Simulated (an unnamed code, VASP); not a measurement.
One calculation of InSbH2, two programs

File INCAR:

```
SYSTEM = InSbH2
ALGO     = Normal         ! electronic algorithm
DIPOL    = 0.5 0.5 0.299
EDIFF    = 1E-6           ! SCF threshold, eV
ENCUT    = 400            ! plane-wave cutoff, eV
GGA      = PE             ! functional
GGA_COMPAT= .FALSE.      
IDIPOL   = 3            
ISIF     = 2              ! what is computed and relaxed
ISMEAR   = 0              ! smearing method
IVDW     = 12             ! dispersion correction
LASPH    = .TRUE.         ! aspherical terms in the spheres
LCHARG   = .TRUE.         ! write CHGCAR
LDIPOL   = .TRUE.       
LELF     = .TRUE.         ! ELF
LREAL    = .FALSE.        ! projectors in reciprocal space
LVACPOTAV= .TRUE.       
LVHAR    = .TRUE.       
LWAVE    = .FALSE.        ! write WAVECAR
NBANDS   = 18             ! bands
NELM     = 120            ! most SCF steps
NELMDL   = -8           
PREC     = Accurate       ! precision mode
SIGMA    = 0.05           ! smearing width, eV
```

KPOINTS

```
k-points
0
G
  6 6 1
  0 0 0
```

File POSCAR:

```
InSbH2
1.0
    4.6453219063      0.0000000000      0.0000000000
   -2.3226609532      4.0229667796      0.0000000000
    0.0000000000      0.0000000000     18.7745581424
In Sb H
1 1 2
Direct
    0.3333333333      0.6666666667      0.2543100139
    0.6666666667      0.3333333333      0.2130542817
    0.1467822213      0.5733914298      0.3635003333
   -0.1467822213      0.4266085702      0.3635003333
```

Input for the unnamed code:

```yaml
crystal:
  lattice:
    - [4.6453219063, 0.0, 0.0]
    - [-2.3226609532, 4.0229667796, 0.0]
    - [0.0, 0.0, 18.7745581424]
  atoms:
    - { symbol: In, position: [0.3333333333, 0.6666666667, 0.2543100139] }
    - { symbol: Sb, position: [0.6666666667, 0.3333333333, 0.2130542817] }
    - { symbol: H, position: [0.1467822213, 0.5733914298, 0.3635003333] }
    - { symbol: H, position: [-0.1467822213, 0.4266085702, 0.3635003333] }
basis:
  ecutwfc: 420
kpoints:
  mp_grid: { grid: [6, 6, 1] }
hamiltonian:
  xc: pbe
  pseudopotentials: { kind: paw, paw: { folder: soft_1 } }
  dispersion: d3bj
scf:
  occupations: { method: gaussian, width: 0.05 }
output:
  forces: true
  eigenvalues: true
efield:
  axis: 3
  dipole_correction: true
  ramp_width: 0.04
```

Alike in both runs: task single point; functional PBE; dispersion D3(BJ); k mesh 6 × 6 × 1; occupations gaussian, width 0.05 eV; no spin polarisation.

```csv
,VASP,unnamed code
version,VASP 6.6.1,unnamed code
potentials or method,"VASP PAW PBE potentials, release 64 (In_d, Sb, H), cutoff 400 eV","scalar-relativistic, plane waves, PAW"
valence electrons in the cell,20,30
```

```csv
,VASP,unnamed code,unnamed code less VASP
gap on the k mesh at the Fermi level (eV),0.42,0.44,+0.016
least direct gap on the mesh (eV),0.42,0.44,+0.016
rms of the force components (eV/Å),1.493,1.492,-0.0007
```

Atom by atom the forces differ by 0.003 eV/Å (rms over components). VASP's potentials hold 20 valence electrons a cell and the unnamed code's 30, so a difference there can come from the potentials and not from the codes. The unnamed code's warnings: structure snapped to symmetry.

Spin-orbit coupling is off throughout.

Run times:

|  | unnamed code | VASP |
| --- | --- | --- |
| wall time | 7.2 s | not given |
| run on | 1 thread | 1 core |
| processor | Intel Xeon Platinum 8488C (Sapphire Rapids) | Intel Xeon 8259CL |
| launch command | `dft run input.yaml --threads 1 --pin off --max-ram 3072MiB --backend cpu --events-out ev --progress --plain --runs-dir out` | `mpirun -np 1 vasp_std > vasp.out` |

Each time is that of a single run on a host shared with other jobs, which can slow it. A time includes anything else that the run computed. The unnamed code was a development build. These times show the scale of the cost.
